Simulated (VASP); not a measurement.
# AsIr in VASP: a series of runs

The runs below take AsIr through single point, relaxation of shape and atoms at fixed volume, with PBEsol.

All numbers are computed with VASP 6.6.1; they aren't measurements. Logs are shortened: lines on timing, memory, paths and dates and some standing lists are left out, and cuts for length are marked.

### Step 1. The cell of the first run

Symmetry: P4_2/mmc, No. 131, tetragonal system. The conventional cell has a = 2.944 Å, b = 2.944 Å, c = 7.763 Å, α = 90.00°, β = 90.00°, γ = 90.00°. Within 3.2 Å of Ir (site symmetry mmm) lie 4 As at 2.44 Å and 4 Ir at 2.94 Å. Within 3.2 Å of As (site symmetry -4m2) lie 4 Ir at 2.44 Å and 4 As at 2.94 Å.

### Step 2. Single point, PBEsol (volume scaled by 1.020)

File INCAR:

```
SYSTEM = AsIr
PREC = Accurate
ENCUT = 520
EDIFF = 1E-7
ISMEAR = 0
SIGMA = 0.05
LREAL = .FALSE.
LASPH = .TRUE.
NELM = 80
ALGO = Normal
ISIF = 2
LWAVE = .FALSE.
LCHARG = .TRUE.
GGA = PS
LELF = .TRUE.
LVHAR = .TRUE.
NBANDS = 22
```

File KPOINTS:

```
Automatic mesh
0
G
  8 8 8
  0 0 0
```

File POSCAR:

```
AsIr
1.0
    2.9435552405      0.0000000000      0.0000000000
    0.0000000000      2.9435552405      0.0000000000
    0.0000000000      0.0000000000      7.7630843195
Ir As
2 2
Direct
    0.0000000000      0.5000000000      0.0000000000
    0.5000000000      0.0000000000      0.5000000000
    0.0000000000      0.0000000000      0.2500000000
    0.0000000000      0.0000000000      0.7500000000
```

Potentials or basis: VASP PAW PBE potentials, release 64 (Ir, As).

Started as:

```console
$ cat potpaw_PBE.64/Ir/POTCAR potpaw_PBE.64/As/POTCAR > POTCAR
$ mpirun -np 1 vasp_std > vasp.out
```

OUTCAR:

```text
SYSTEM = AsIr
   PREC = Accurate
   ENCUT = 520
   EDIFF = 1E-7
   ISMEAR = 0
   LREAL = .FALSE.
   LASPH = .TRUE.
   NELM = 80
   ISIF = 2
   GGA = PS

 ion  position               nearest neighbor table
   1  0.000  0.500  0.000-   3 2.44   4 2.44   3 2.44   4 2.44
   2  0.500  0.000  0.500-   3 2.44   4 2.44   3 2.44   4 2.44
   3  0.000  0.000  0.250-   1 2.44   2 2.44   1 2.44   2 2.44
   4  0.000  0.000  0.750-   1 2.44   2 2.44   1 2.44   2 2.44

  LATTYP: Found a simple tetragonal cell.
 ALAT       =     2.9435552405
 C/A-ratio  =     2.6373156558

  Lattice vectors:

 A1 = (   2.9435552405,   0.0000000000,   0.0000000000)
 A2 = (   0.0000000000,   2.9435552405,   0.0000000000)
 A3 = (   0.0000000000,   0.0000000000,   7.7630843195)

Analysis of symmetry for initial positions (statically):
=====================================================================
 Subroutine PRICEL returns:
 Original cell was already a primitive cell.

 Routine SETGRP: Setting up the symmetry group for a
 simple tetragonal supercell.

 Subroutine GETGRP returns: Found 16 space group operations
 (whereof  8 operations were pure point group operations)
 out of a pool of 16 trial point group operations.

The static configuration has the point symmetry D_2h.
 The point group associated with its full space group is D_4h.

Analysis of symmetry for dynamics (positions and initial velocities):
=====================================================================
 Subroutine PRICEL returns:
 Original cell was already a primitive cell.

 Routine SETGRP: Setting up the symmetry group for a
 simple tetragonal supercell.

 Subroutine GETGRP returns: Found 16 space group operations
 (whereof  8 operations were pure point group operations)
 out of a pool of 16 trial point group operations.

The dynamic configuration has the point symmetry D_2h.
 The point group associated with its full space group is D_4h.

 Subroutine INISYM returns: Found 16 space group operations
 (whereof  8 operations are pure point group operations),
 and found     1 'primitive' translations

----------------------------------------------------------------------------------------

                                     Primitive cell

  volume of cell :      67.2634

  direct lattice vectors                    reciprocal lattice vectors
     2.943555240  0.000000000  0.000000000     0.339725236  0.000000000  0.000000000
     0.000000000  2.943555240  0.000000000     0.000000000  0.339725236  0.000000000
     0.000000000  0.000000000  7.763084319     0.000000000  0.000000000  0.128814780

  length of vectors
     2.943555240  2.943555240  7.763084319     0.339725236  0.339725236  0.128814780

  position of ions in fractional coordinates (direct lattice)
     0.000000000  0.500000000  0.000000000
     0.500000000  0.000000000  0.500000000
     0.000000000  0.000000000  0.250000000
     0.000000000  0.000000000  0.750000000

  ion indices of the primitive-cell ions
   primitive index   ion index
                 1           1
                 2           2
                 3           3
                 4           4

----------------------------------------------------------------------------------------

 KPOINTS: Automatic mesh

Automatic generation of k-mesh.
 Grid dimensions read from file:
 generate k-points for:    8    8    8

 Generating k-lattice:

  Cartesian coordinates                     Fractional coordinates (reciprocal lattice)
     0.042465655  0.000000000  0.000000000     0.125000000  0.000000000  0.000000000
     0.000000000  0.042465655  0.000000000     0.000000000  0.125000000  0.000000000
     0.000000000  0.000000000  0.016101848     0.000000000  0.000000000  0.125000000

  Length of vectors
     0.042465655  0.042465655  0.016101848

  Shift w.r.t. Gamma in fractional coordinates (k-lattice)
     0.000000000  0.000000000  0.000000000

 Subroutine IBZKPT returns following result:
 ===========================================

 Found     75 irreducible k-points:

 Following reciprocal coordinates:
            Coordinates               Weight
  0.000000  0.000000  0.000000      1.000000
  0.125000  0.000000  0.000000      4.000000
  0.250000  0.000000  0.000000      4.000000
  0.375000  0.000000  0.000000      4.000000
  0.500000  0.000000  0.000000      2.000000
  0.125000  0.125000  0.000000      4.000000
[... 16 lines left out ...]
  0.375000  0.125000  0.125000     16.000000
  0.500000  0.125000  0.125000      8.000000
 [... further k-points ...]
   k-points           NKPTS =     75   k-points in BZ     NKDIM =     75   number of bands    NBANDS=     22
   number of dos      NEDOS =    301   number of ions     NIONS =      4
   total plane-waves  NPLWV =  34560
   dimension x,y,z NGX =    24 NGY =   24 NGZ =   60
   dimension x,y,z NGXF=    48 NGYF=   48 NGZF=  120
   ions per type =               2   2
   NGX,Y,Z   is equivalent  to a cutoff of  13.55, 13.55, 12.85 a.u.
   NGXF,Y,Z  is equivalent  to a cutoff of  27.11, 27.11, 25.70 a.u.
 SYSTEM =  AsIr
   PREC   = accura    normal or accurate (medium, high low for compatibility)
   ISTART =      0    job   : 0-new  1-cont  2-samecut
   ICHARG =      2    charge: 1-file 2-atom 10-const
   ISPIN  =      1    spin polarized calculation?
   LNONCOLLINEAR =      F non collinear calculations
   LSORBIT =      F    spin-orbit coupling
   LASPH  =      T    aspherical Exc in radial PAW
   ENCUT  =  520.0 eV  38.22 Ry    6.18 a.u.   5.47  5.47 14.43*2*pi/ulx,y,z
   NELM   =     80;   NELMIN=  2; NELMDL= -5     # of ELM steps
   EDIFF  = 0.1E-06   stopping-criterion for ELM
   LREAL  =      F    real-space projection
   EDIFFG = 0.1E-05   stopping-criterion for IOM
   NSW    =      0    number of steps for IOM
   IBRION =     -1    ionic relax: 0-MD 1-quasi-New 2-CG
   NFREE  =      0    steps in history (QN), initial steepest desc. (CG)
   ISIF   =      2    stress and relaxation
   ISYM   =      2    0-nonsym 1-usesym 2-fastsym
   POTIM  = 0.5000    time-step for ionic-motion
   TEBEG  =    0.0;   TEEND  =   0.0 temperature during run
   PSTRESS=    0.0 pullay stress
   NELECT =      28.0000    total number of electrons
   NUPDOWN=      -1.0000    fix difference up-down
   EMIN   =  10.00;   EMAX   =-10.00  energy-range for DOS
   EFERMI =   0.00;   METHOD = LEGACY
   ISMEAR =     0;   SIGMA  =   0.05  broadening in eV -4-tet -1-fermi 0-gaus
   EFERMI_NEDOS =   21; number of points for ismear=-14 and -15
   IALGO  =     38    algorithm
   IMIX   =      4    mixing-type and parameters
     AMIX     =   0.40;   BMIX     =  1.00
     AMIX_MAG =   1.60;   BMIX_MAG =  1.00
  volume/ion in A,a.u.               =      16.82       113.48
  Fermi-wavevector in a.u.,A,eV,Ry     =   1.222366  2.309937 20.329536  1.494179
  Thomas-Fermi vector in A             =   2.357515
   LORBIT       =      0    0 simple, 1 ext, 2 COOP (PROOUT), +10 PAW based schemes
   GGA     = PS    functional components
   LHFCALC =     F    Hartree Fock is set to
   AEXX    =    0.0000 exact exchange contribution
   IVDW    =     0    specifies the selected vdW correction
   LEPSILON=     F    determine dielectric tensor
   LRPA    =     F    only Hartree local field effects (RPA)
 non-spin polarized calculation
 Gauss-broadening in eV      SIGMA  =   0.05
  energy-cutoff  :      520.00
  volume of cell :       67.26
 maximum number of plane-waves:      1837
 NGX is ok and might be reduce to    24
   NGX = 11   NGY = 11   NGZ = 29

 number of electron      27.9999995 magnetization

 Free energy of the ion-electron system (eV)
  ---------------------------------------------------
  ext. energy  EPLUGINS =         0.00000000
  ---------------------------------------------------
  free energy    TOTEN  =       -29.79266689 eV

  energy without entropy =      -29.78802108  energy(sigma->0) =      -29.79034399

 E-fermi :   7.5313     XC(G=0): -12.0769

 val. band max:        7.5263752050   @ k =   0.5000   0.3750   0.3750
 cond. band min:       7.5328995395   @ k =   0.3750   0.1250   0.0000
 fundamental gap:      0.0065243345
 Fermi energy:         7.5313103303

 k-point     1 :       0.0000    0.0000    0.0000
  band No.  band energies     occupation
      1      -7.2134      2.00000
      2      -5.7589      2.00000
      3      -1.3420      2.00000
      4       2.2445      2.00000
      5       3.2955      2.00000
      6       3.3467      2.00000
[... 14 lines left out ...]
     21      15.1548      0.00000
     22      15.7989      0.00000

 k-point     2 :       0.1250    0.0000    0.0000
  band No.  band energies     occupation
      1      -6.9705      2.00000
      2      -5.6026      2.00000
      3      -1.0409      2.00000
      4       2.4716      2.00000
      5       2.9148      2.00000
      6       3.3950      2.00000
[... 14 lines left out ...]
     21      15.9843      0.00000
     22      17.1251      0.00000

 k-point     3 :       0.2500    0.0000    0.0000
  band No.  band energies     occupation
      1      -6.2869      2.00000
      2      -5.1782      2.00000
      3      -0.2788      2.00000
      4       1.8441      2.00000
      5       2.5551      2.00000
      6       3.0691      2.00000
[... 14 lines left out ...]
     21      16.3747      0.00000
     22      17.4342      0.00000

 k-point     4 :       0.3750    0.0000    0.0000
  band No.  band energies     occupation
      1      -5.3567      2.00000
      2      -4.6572      2.00000
      3       0.3005      2.00000
      4       1.1303      2.00000
      5       1.3079      2.00000
      6       2.9880      2.00000
[... 14 lines left out ...]
     21      15.8571      0.00000
     22      16.5025      0.00000

 k-point     5 :       0.5000    0.0000    0.0000
  band No.  band energies     occupation
      1      -4.8101      2.00000
      2      -4.3972      2.00000
      3      -0.1564      2.00000
      4       0.8794      2.00000
      5       1.2996      2.00000
      6       2.4381      2.00000
[... 417 lines left out ...]
 k-point    22 :       0.2500    0.1250    0.1250
  band No.  band energies     occupation
      1      -6.0126      2.00000
      2      -5.0736      2.00000
      3       0.1211      2.00000
      4       1.8454      2.00000
      5       2.6355      2.00000
      6       3.1706      2.00000
[... 14 lines left out ...]
     21      17.6281      0.00000
     22      18.0796      0.00000

 k-point    23 :       0.3750    0.1250    0.1250
  band No.  band energies     occupation
      1      -5.1132      2.00000
      2      -4.4981      2.00000
      3       0.5318      2.00000
      4       1.2501      2.00000
      5       1.5459      2.00000
      6       2.6649      2.00000
[... 14 lines left out ...]
     21      15.5302      0.00000
     22      16.9431      0.00000

 k-point    24 :       0.5000    0.1250    0.1250
  band No.  band energies     occupation
      1      -4.6417      2.00000
      2      -4.1393      2.00000
      3      -0.0329      2.00000
      4       1.1527      2.00000
      5       1.3432      2.00000
      6       2.4078      2.00000
[... 14 lines left out ...]
     21      13.5172      0.00000
     22      16.0249      0.00000

 [... further k-points ...]
[... 5 lines left out ...]
  --------------------------------------------------------------------------------------
  -------------------------------------------------------------------------------------
  Total       -1.0560182     -1.0560182     -0.8284961     -0.0000000      0.0000000      0.0000000
  in kB      -25.1537833    -25.1537833    -19.7343296     -0.0000000      0.0000000      0.0000000
  external PRESSURE =     -23.3472988 kB  Pullay stress =       0.0000000 kB

 VOLUME and BASIS-vectors are now :
 -----------------------------------------------------------------------------
  energy-cutoff  :      520.00
  volume of cell :       67.26
      direct lattice vectors                 reciprocal lattice vectors
     2.943555240  0.000000000  0.000000000     0.339725236  0.000000000  0.000000000
     0.000000000  2.943555240  0.000000000     0.000000000  0.339725236  0.000000000
     0.000000000  0.000000000  7.763084319     0.000000000  0.000000000  0.128814780

 POSITION                                       TOTAL-FORCE (eV/Angst)
 -----------------------------------------------------------------------------------
      0.00000      1.47178      0.00000         0.000000     -0.000000     -0.000000
      1.47178      0.00000      3.88154         0.000000     -0.000000     -0.000000
      0.00000      0.00000      1.94077         0.000000      0.000000      0.000000
      0.00000      0.00000      5.82231         0.000000     -0.000000     -0.000000
 -----------------------------------------------------------------------------------
    total drift:                                0.000000      0.000000     -0.000000

  FREE ENERGIE OF THE ION-ELECTRON SYSTEM (eV)
  ---------------------------------------------------
  free  energy   TOTEN  =       -29.7926668943 eV

  energy  without entropy=      -29.7880210828  energy(sigma->0) =      -29.79034399
```

Wall time 1.7 min (1 thread of Intel Xeon Platinum 8259CL at 2.50GHz (Skylake/Cascade Lake), shared host); peak memory 0.24 GiB.

Results:

| Item | Value |
| --- | --- |
| Free energy | -29.7927 eV |
| Pressure | -2.3 GPa |
| Band gap on the k mesh | zero (band 14 reaches 8.34 eV, above the bottom of band 15 at 6.93 eV) |

Caveat: the PAW data sets were made with another functional, which shifts forces and pressure a little; spin-orbit coupling is left out, which moves the levels of the heavy elements.

### Step 3. Single point, PBEsol (volume scaled by 1.040)

File INCAR:

```
PREC = Accurate ; ENCUT = 520
EDIFF = 1E-6 ; ISMEAR = 0
SIGMA = 0.05 ; LREAL = F
LASPH = T ; NELM = 80
ALGO = Normal ; ISIF = 2
LWAVE = F ; LCHARG = F
GGA = PS ; NBANDS = 22
```

File KPOINTS:

```
regular mesh
0
Gamma
  8 8 8
```

File POSCAR:

```
AsIr
1.0
    2.9712540280      0.0000000000      0.0000000000
    0.0000000000      2.9712540280      0.0000000000
    0.0000000000      0.0000000000      7.7684126137
Ir As
2 2
Direct
    0.0000000000      0.5000000000      0.0000000000
    0.5000000000      0.0000000000      0.5000000000
    0.0000000000      0.0000000000      0.2500000000
    0.0000000000      0.0000000000      0.7500000000
```

Potentials or basis: VASP PAW PBE potentials, release 64 (Ir, As).

Started as:

```console
$ cat potpaw_PBE.64/Ir/POTCAR potpaw_PBE.64/As/POTCAR > POTCAR
$ mpirun -np 1 vasp_std > vasp.out
```

OUTCAR:

```text
PREC = Accurate
   ENCUT = 520
   EDIFF = 1E-6
   ISMEAR = 0
   LREAL = F
   LASPH = T
   NELM = 80
   ISIF = 2
   GGA = PS

 ion  position               nearest neighbor table
   1  0.000  0.500  0.000-   3 2.45   4 2.45   3 2.45   4 2.45
   2  0.500  0.000  0.500-   3 2.45   4 2.45   3 2.45   4 2.45
   3  0.000  0.000  0.250-   1 2.45   2 2.45   1 2.45   2 2.45
   4  0.000  0.000  0.750-   1 2.45   2 2.45   1 2.45   2 2.45

  LATTYP: Found a simple tetragonal cell.
[... 802 lines left out ...]
  Direction    XX          YY          ZZ          XY          YZ          ZX
  --------------------------------------------------------------------------------------
  -------------------------------------------------------------------------------------
  Total       -2.2580394     -2.2580394     -2.0665756     -0.0000000      0.0000000      0.0000000
  in kB      -52.7509450    -52.7509450    -48.2780835     -0.0000000      0.0000000      0.0000000
  external PRESSURE =     -51.2599911 kB  Pullay stress =       0.0000000 kB

 VOLUME and BASIS-vectors are now :
 -----------------------------------------------------------------------------
  energy-cutoff  :      520.00
  volume of cell :       68.58
      direct lattice vectors                 reciprocal lattice vectors
     2.971254028  0.000000000  0.000000000     0.336558231  0.000000000  0.000000000
     0.000000000  2.971254028  0.000000000     0.000000000  0.336558231  0.000000000
     0.000000000  0.000000000  7.768412614     0.000000000  0.000000000  0.128726427

 POSITION                                       TOTAL-FORCE (eV/Angst)
 -----------------------------------------------------------------------------------
      0.00000      1.48563      0.00000         0.000000     -0.000000      0.000000
      1.48563      0.00000      3.88421         0.000000     -0.000000      0.000000
      0.00000      0.00000      1.94210        -0.000000     -0.000000      0.000000
      0.00000      0.00000      5.82631         0.000000      0.000000      0.000000
 -----------------------------------------------------------------------------------
    total drift:                                0.000000      0.000000     -0.000000

  FREE ENERGIE OF THE ION-ELECTRON SYSTEM (eV)
  ---------------------------------------------------
  free  energy   TOTEN  =       -29.7608027219 eV

  energy  without entropy=      -29.7559912346  energy(sigma->0) =      -29.75839698
```

OSZICAR:

```text
N       E                     dE             d eps       ncg     rms          rms(c)
DAV:   1     0.201276612434E+03    0.20128E+03   -0.12077E+04  3300   0.118E+03
DAV:   2    -0.177739568087E+02   -0.21905E+03   -0.20319E+03  3312   0.305E+02
DAV:   3    -0.305350827538E+02   -0.12761E+02   -0.12214E+02  4222   0.761E+01
DAV:   4    -0.308329653027E+02   -0.29788E+00   -0.29684E+00  3822   0.123E+01
DAV:   5    -0.308384346329E+02   -0.54693E-02   -0.54682E-02  4334   0.158E+00    0.173E+01
DAV:   6    -0.299855482364E+02    0.85289E+00   -0.33156E+00  4422   0.179E+01    0.627E+00
DAV:   7    -0.298181907256E+02    0.16736E+00   -0.65018E-01  4328   0.720E+00    0.411E+00
DAV:   8    -0.297629330295E+02    0.55258E-01   -0.15384E-01  4158   0.389E+00    0.528E-01
DAV:   9    -0.297610165962E+02    0.19164E-02   -0.10497E-02  3900   0.555E-01    0.156E-01
DAV:  10    -0.297608129413E+02    0.20365E-03   -0.11843E-03  4086   0.342E-01    0.537E-02
DAV:  11    -0.297608008529E+02    0.12088E-04   -0.71362E-05  4250   0.655E-02    0.146E-02
DAV:  12    -0.297608030105E+02   -0.21575E-05   -0.57115E-06  3896   0.204E-02    0.402E-03
DAV:  13    -0.297608027219E+02    0.28854E-06   -0.46588E-07  2334   0.739E-03
   1 F= -.29760803E+02 E0= -.29758397E+02  d E =-.481149E-02
```

stdout:

```text
POSCAR found type information on POSCAR IrAs
 POSCAR found :  2 types and       4 ions
 scaLAPACK will be used
 -----------------------------------------------------------------------------
|                                                                             |
|                                                                             |
|     You enforced a specific xc type in the INCAR file but a different       |
|     I HOPE YOU KNOW WHAT YOU ARE DOING!                                     |
|                                                                             |
 -----------------------------------------------------------------------------

 LDA part: xc-table for (Slater+PW92), standard interpolation
 POSCAR, INCAR and KPOINTS ok, starting setup
 FFT: planning ... GRIDC
 FFT: planning ... GRID_SOFT
 FFT: planning ... GRID
 WAVECAR not read
 entering main loop
```

It took 98 s on 1 thread of Intel Xeon Platinum 8259CL at 2.50GHz (Skylake/Cascade Lake), shared host; peak memory 0.25 GiB.

Results:

- Free energy: -29.7608 eV
- Pressure: -5.1 GPa
- Band gap on the k mesh: zero (band 14 reaches 8.05 eV, above the bottom of band 15 at 6.64 eV)

Levels at points of the mesh, in eV from the Fermi level:
| k point | band 11 | band 12 | band 13 | band 14 | band 15 | band 16 | band 17 | band 18 |
| --- | --- | --- | --- | --- | --- | --- | --- | --- |
| (0.00, 0.00, 0.00) | -1.51 | -1.51 | -0.20 | -0.18 | 1.90 | 1.90 | 3.20 | 5.49 |
| (0.50, 0.00, 0.00) | -1.60 | -1.51 | -1.20 | -1.08 | 1.33 | 1.51 | 3.80 | 4.07 |
| (0.50, 0.50, 0.00) | -2.63 | -2.33 | 0.60 | 0.60 | 0.76 | 1.27 | 1.84 | 1.84 |
| (0.00, 0.00, 0.50) | -1.85 | -1.85 | -0.19 | -0.19 | 3.20 | 3.20 | 3.90 | 3.90 |
| (0.50, 0.00, 0.50) | -1.78 | -1.52 | -1.07 | 0.80 | 0.82 | 1.45 | 3.17 | 3.53 |
| (0.50, 0.50, 0.50) | -1.91 | -1.91 | 0.52 | 0.52 | 1.17 | 1.17 | 2.69 | 2.69 |

Caveat: the PAW data sets were made with another functional, which shifts forces and pressure a little; spin-orbit coupling is left out, which moves the levels of the heavy elements.

[end of part 1 of 2]
